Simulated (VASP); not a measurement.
# Na2V2Te3 (P4/mmm) in VASP: a series of runs

Na2V2Te3 is run at these levels: PBE; tasks: single point.

Everything below comes from runs of VASP 6.6.1. Logs are shortened: lines on timing, memory, paths and dates and some standing lists are left out, and cuts for length are marked.

### Step 1. The cell of the first run

It takes space group P4/mmm (No. 123, tetragonal). The conventional cell has a = 5.389 Å, b = 5.389 Å, c = 6.860 Å, α = 90.00°, β = 90.00°, γ = 90.00°. Na (site symmetry mmm) has 6 Te at 2.69 to 3.29 Å and 2 V at 3.43 Å within 3.6 Å. Within 4.1 Å of V (site symmetry mmm) lie 4 Te at 3.10 Å and 2 Na at 3.43 Å and 4 V at 3.81 Å. Te (site symmetry 4mm) has 6 Te at 3.09 to 4.25 Å and 4 V at 3.10 Å and 4 Na at 3.29 Å within 4.3 Å. Within 3.6 Å of Te (site symmetry 4/mmm) lie 4 Na at 2.69 Å.

The cell was generated, and may not be a known phase.

### Step 2. Single point, PBE, collinear spin, ferromagnetic start

The input, INCAR:

```
SYSTEM = Na2V2Te3
ALGO     = Fast           ! electronic algorithm
EDIFF    = 1E-6           ! SCF threshold, eV
ENCUT    = 520            ! plane-wave cutoff, eV
GGA      = PE             ! functional
ISIF     = 2              ! what is computed and relaxed
ISMEAR   = 0              ! smearing method
ISPIN    = 2              ! spin polarisation
LASPH    = .True.         ! aspherical terms in the spheres
LCHARG   = .False.        ! write CHGCAR
LMAXMIX  = 4              ! l up to which the mixer works
LORBIT   = 11             ! projections on sites
LREAL    = .False.        ! projectors in reciprocal space
LWAVE    = .False.        ! write WAVECAR
MAGMOM   = 0 0 2 2 0 0 0  ! initial moments
NBANDS   = 42             ! bands
NELM     = 150            ! most SCF steps
PREC     = Accurate       ! precision mode
SIGMA    = 0.2            ! smearing width, eV
```

The input, KPOINTS:

```
k-points
0
Gamma
  3 3 2
  0 0 0
```

The input, POSCAR:

```
Na2V2Te3
1.0
    5.3890150273      0.0000000000      0.0000000000
    0.0000000000      5.3890150273      0.0000000000
    0.0000000000      0.0000000000      6.8597543462
Na V Te
2 2 3
Direct
    0.0000000000      0.5000000000      0.0000000000
    0.5000000000      0.0000000000      0.0000000000
    0.0000000000      0.5000000000      0.5000000000
    0.5000000000      0.0000000000      0.5000000000
    0.5000000000      0.5000000000      0.2750974316
    0.5000000000      0.5000000000      0.7249025684
    0.0000000000      0.0000000000      0.0000000000
```

Potentials or basis: VASP PAW PBE potentials, release 64 (Na_pv, V_sv, Te).

On the command line:

```bash
> cat potpaw_PBE.64/Na_pv/POTCAR potpaw_PBE.64/V_sv/POTCAR potpaw_PBE.64/Te/POTCAR > POTCAR
> mpirun -np 1 vasp_std > vasp.out
```

OUTCAR:

```text
SYSTEM = Na2V2Te3
   EDIFF = 1E-6
   ENCUT = 520
   GGA = PE
   ISIF = 2
   ISMEAR = 0
   ISPIN = 2
   LASPH = .True.
   LORBIT = 11
   LREAL = .False.
   NELM = 150
   PREC = Accurate

 ion  position               nearest neighbor table
   1  0.000  0.500  0.000-   7 2.69   7 2.69
   2  0.500  0.000  0.000-   7 2.69   7 2.69
   3  0.000  0.500  0.500-   5 3.10   6 3.10   5 3.10   6 3.10
   4  0.500  0.000  0.500-   5 3.10   6 3.10   5 3.10   6 3.10
   5  0.500  0.500  0.275-   6 3.09   4 3.10   3 3.10   4 3.10   3 3.10
   6  0.500  0.500  0.725-   5 3.09   4 3.10   3 3.10   4 3.10   3 3.10
   7  0.000  0.000  0.000-   1 2.69   2 2.69   1 2.69   2 2.69

  LATTYP: Found a simple tetragonal cell.
 ALAT       =     5.3890150273
 C/A-ratio  =     1.2729143102

  Lattice vectors:

 A1 = (   5.3890150273,   0.0000000000,   0.0000000000)
 A2 = (   0.0000000000,   5.3890150273,   0.0000000000)
 A3 = (   0.0000000000,   0.0000000000,   6.8597543462)

Analysis of symmetry for initial positions (statically):
=====================================================================
 Subroutine PRICEL returns:
 Original cell was already a primitive cell.

 Routine SETGRP: Setting up the symmetry group for a
 simple tetragonal supercell.

 Subroutine GETGRP returns: Found 16 space group operations
 (whereof 16 operations were pure point group operations)
 out of a pool of 16 trial point group operations.

The static configuration has the point symmetry D_4h.

Analysis of symmetry for dynamics (positions and initial velocities):
=====================================================================
 Subroutine PRICEL returns:
 Original cell was already a primitive cell.

 Routine SETGRP: Setting up the symmetry group for a
 simple tetragonal supercell.

 Subroutine GETGRP returns: Found 16 space group operations
 (whereof 16 operations were pure point group operations)
 out of a pool of 16 trial point group operations.

The dynamic configuration has the point symmetry D_4h.

Analysis of structural, dynamic, and magnetic symmetry:
=====================================================================
 Subroutine PRICEL returns:
 Original cell was already a primitive cell.

 Routine SETGRP: Setting up the symmetry group for a
 simple tetragonal supercell.

 Subroutine GETGRP returns: Found 16 space group operations
 (whereof 16 operations were pure point group operations)
 out of a pool of 16 trial point group operations.

The overall configuration has the point symmetry D_4h.

 Subroutine INISYM returns: Found 16 space group operations
 (whereof 16 operations are pure point group operations),
 and found     1 'primitive' translations

----------------------------------------------------------------------------------------

                                     Primitive cell

  volume of cell :     199.2174

  direct lattice vectors                    reciprocal lattice vectors
     5.389015027  0.000000000  0.000000000     0.185562667  0.000000000  0.000000000
     0.000000000  5.389015027  0.000000000     0.000000000  0.185562667  0.000000000
     0.000000000  0.000000000  6.859754346     0.000000000  0.000000000  0.145777815

  length of vectors
     5.389015027  5.389015027  6.859754346     0.185562667  0.185562667  0.145777815

  position of ions in fractional coordinates (direct lattice)
     0.000000000  0.500000000  0.000000000
     0.500000000  0.000000000  0.000000000
     0.000000000  0.500000000  0.500000000
     0.500000000  0.000000000  0.500000000
     0.500000000  0.500000000  0.275097432
     0.500000000  0.500000000  0.724902568
     0.000000000  0.000000000  0.000000000

  ion indices of the primitive-cell ions
   primitive index   ion index
                 1           1
                 2           2
                 3           3
                 4           4
                 5           5
[... 31 lines left out ...]
  0.000000  0.000000  0.000000      1.000000
  0.333333  0.000000  0.000000      4.000000
  0.333333  0.333333  0.000000      4.000000
  0.000000  0.000000  0.500000      1.000000
  0.333333  0.000000  0.500000      4.000000
  0.333333  0.333333  0.500000      4.000000
   k-points           NKPTS =      6   k-points in BZ     NKDIM =      6   number of bands    NBANDS=     42
   number of dos      NEDOS =    301   number of ions     NIONS =      7
   total plane-waves  NPLWV =  86400
   dimension x,y,z NGX =    40 NGY =   40 NGZ =   54
   dimension x,y,z NGXF=    80 NGYF=   80 NGZF=  108
   ions per type =               2   2   3
   NGX,Y,Z   is equivalent  to a cutoff of  12.34, 12.34, 13.09 a.u.
   NGXF,Y,Z  is equivalent  to a cutoff of  24.68, 24.68, 26.17 a.u.
 SYSTEM =  Na2V2Te3
   PREC   = accura    normal or accurate (medium, high low for compatibility)
   ISTART =      0    job   : 0-new  1-cont  2-samecut
   ICHARG =      2    charge: 1-file 2-atom 10-const
   ISPIN  =      2    spin polarized calculation?
   LNONCOLLINEAR =      F non collinear calculations
   LSORBIT =      F    spin-orbit coupling
   LASPH  =      T    aspherical Exc in radial PAW
   ENCUT  =  520.0 eV  38.22 Ry    6.18 a.u.  10.02 10.02 12.75*2*pi/ulx,y,z
   NELM   =    150;   NELMIN=  2; NELMDL= -5     # of ELM steps
   EDIFF  = 0.1E-05   stopping-criterion for ELM
   LREAL  =      F    real-space projection
   EDIFFG = 0.1E-04   stopping-criterion for IOM
   NSW    =      0    number of steps for IOM
   IBRION =     -1    ionic relax: 0-MD 1-quasi-New 2-CG
   NFREE  =      0    steps in history (QN), initial steepest desc. (CG)
   ISIF   =      2    stress and relaxation
   ISYM   =      2    0-nonsym 1-usesym 2-fastsym
   POTIM  = 0.5000    time-step for ionic-motion
   TEBEG  =    0.0;   TEEND  =   0.0 temperature during run
   PSTRESS=    0.0 pullay stress
   NELECT =      58.0000    total number of electrons
   NUPDOWN=      -1.0000    fix difference up-down
   EMIN   =  10.00;   EMAX   =-10.00  energy-range for DOS
   EFERMI =   0.00;   METHOD = LEGACY
   ISMEAR =     0;   SIGMA  =   0.20  broadening in eV -4-tet -1-fermi 0-gaus
   EFERMI_NEDOS =   21; number of points for ismear=-14 and -15
   IALGO  =     68    algorithm
   IMIX   =      4    mixing-type and parameters
     AMIX     =   0.40;   BMIX     =  1.00
     AMIX_MAG =   1.60;   BMIX_MAG =  1.00
  volume/ion in A,a.u.               =      28.46       192.06
  Fermi-wavevector in a.u.,A,eV,Ry     =   1.085030  2.050409 16.018002  1.177290
  Thomas-Fermi vector in A             =   2.221134
   LORBIT       =     11    0 simple, 1 ext, 2 COOP (PROOUT), +10 PAW based schemes
   GGA     = PE    functional components
   LHFCALC =     F    Hartree Fock is set to
   AEXX    =    0.0000 exact exchange contribution
   IVDW    =     0    specifies the selected vdW correction
   LEPSILON=     F    determine dielectric tensor
   LRPA    =     F    only Hartree local field effects (RPA)
 spin polarized calculation
 RMM-DIIS sequential band-by-band and
 Gauss-broadening in eV      SIGMA  =   0.20
  energy-cutoff  :      520.00
  volume of cell :      199.22
 maximum number of plane-waves:      5378
   NGX = 21   NGY = 21   NGZ = 25

 number of electron      57.9999943 magnetization       6.9656808

 Free energy of the ion-electron system (eV)
  ---------------------------------------------------
  ext. energy  EPLUGINS =         0.00000000
  ---------------------------------------------------
  free energy    TOTEN  =       -28.36135120 eV

  energy without entropy =      -28.23555332  energy(sigma->0) =      -28.29845226

 E-fermi :   4.2934     XC(G=0):  -8.7953

 val. band max:        4.2661563353   @ k =   0.3333   0.0000   0.0000
 cond. band min:       4.3231925412   @ k =   0.3333   0.0000   0.5000
 fundamental gap:      0.0570362059
 Fermi energy:         4.2933729821

 spin component 1

 k-point     1 :       0.0000    0.0000    0.0000
  band No.  band energies     occupation
      1     -60.6151      1.00000
      2     -60.6141      1.00000
      3     -34.6030      1.00000
      4     -34.6030      1.00000
      5     -34.4930      1.00000
      6     -34.4930      1.00000
[... 253 lines left out ...]
     40       8.6000      0.00000
     41       9.0200      0.00000
 Fermi energy:         4.2933729821

 spin component 2

 k-point     1 :       0.0000    0.0000    0.0000
  band No.  band energies     occupation
      1     -57.7391      1.00000
      2     -57.7381      1.00000
      3     -31.9627      1.00000
      4     -31.9627      1.00000
      5     -31.5658      1.00000
      6     -31.5636      1.00000
[... 253 lines left out ...]
     40       9.2505      0.00000
     41       9.7949      0.00000
 [bands above 41 left out]

------------------------ aborting loop because EDIFF is reached ----------------------------------------

  FORCE on cell =-STRESS in cart. coord.  units (eV):
  Direction    XX          YY          ZZ          XY          YZ          ZX
  --------------------------------------------------------------------------------------
  -------------------------------------------------------------------------------------
  Total       -0.1217348     -0.1217348     -0.3745974      0.0000000      0.0000000      0.0000000
  in kB       -0.9790346     -0.9790346     -3.0126450      0.0000000      0.0000000      0.0000000
  external PRESSURE =      -1.6569048 kB  Pullay stress =       0.0000000 kB

 VOLUME and BASIS-vectors are now :
 -----------------------------------------------------------------------------
  energy-cutoff  :      520.00
  volume of cell :      199.22
      direct lattice vectors                 reciprocal lattice vectors
     5.389015027  0.000000000  0.000000000     0.185562667  0.000000000  0.000000000
     0.000000000  5.389015027  0.000000000     0.000000000  0.185562667  0.000000000
     0.000000000  0.000000000  6.859754346     0.000000000  0.000000000  0.145777815

 POSITION                                       TOTAL-FORCE (eV/Angst)
 -----------------------------------------------------------------------------------
      0.00000      2.69451      0.00000         0.000000      0.000000      0.000000
      2.69451      0.00000      0.00000         0.000000      0.000000      0.000000
      0.00000      2.69451      3.42988         0.000000      0.000000      0.000000
      2.69451      0.00000      3.42988         0.000000      0.000000      0.000000
      2.69451      2.69451      1.88710         0.000000      0.000000      0.047094
      2.69451      2.69451      4.97265        -0.000000     -0.000000     -0.047094
      0.00000      0.00000      0.00000         0.000000      0.000000      0.000000
 -----------------------------------------------------------------------------------
    total drift:                                0.000000      0.000000      0.000000

  FREE ENERGIE OF THE ION-ELECTRON SYSTEM (eV)
  ---------------------------------------------------
  free  energy   TOTEN  =       -28.3613511997 eV

  energy  without entropy=      -28.2355533170  energy(sigma->0) =      -28.29845226

 total charge

# of ion       s       p       d       tot
------------------------------------------
    1        0.092   6.009   0.000   6.101
    2        0.092   6.009   0.000   6.101
    3        2.137   6.026   3.098  11.262
    4        2.137   6.026   3.098  11.262
    5        1.383   1.942   0.032   3.357
    6        1.383   1.942   0.032   3.357
    7        1.367   2.125   0.006   3.498
--------------------------------------------------
tot          8.592  30.081   6.265  44.939

 magnetization (x)

# of ion       s       p       d       tot
------------------------------------------
    1        0.002   0.003   0.000   0.005
    2        0.002   0.003   0.000   0.005
    3        0.054   0.022   2.873   2.949
    4        0.054   0.022   2.873   2.949
    5       -0.000  -0.098   0.009  -0.090
    6       -0.000  -0.098   0.009  -0.090
    7        0.002  -0.103   0.001  -0.100
--------------------------------------------------
tot          0.113  -0.250   5.765   5.628
```

Run time: 3.8 min. Hardware: 1 thread of AMD EPYC 7R43 (Zen 3), shared host; peak memory 0.34 GiB.

Results:

```yaml
Free_energy: -28.3614 eV
Pressure: -0.2 GPa
Largest_force: 0.047 eV/Å
Net_moment: 6.97 μB per cell
Site_moments: Na +0.01; V +2.95; Te -0.09, -0.10 (each value once) μB
Valence_electrons_inside_the_program's_atomic_spheres: Na 6.10; V 11.26; Te 3.36, 3.50 (each value once)
```

Forces in eV/Å, atoms in the order of the input:
```
Na   0.000  0.000  0.000
Na   0.000  0.000  0.000
V    0.000  0.000  0.000
V    0.000  0.000  0.000
Te   0.000  0.000  0.047
Te   0.000  0.000 -0.047
Te   0.000  0.000  0.000
```

Stress tensor (GPa, compression positive):
```
-0.10  0.00  0.00
 0.00 -0.10  0.00
 0.00  0.00 -0.30
```

Caveat: the k points lie up to 0.46 Å⁻¹ apart; spin-orbit coupling is left out, which moves the levels of the heavy elements.

(Continued in part 2 of 2.)
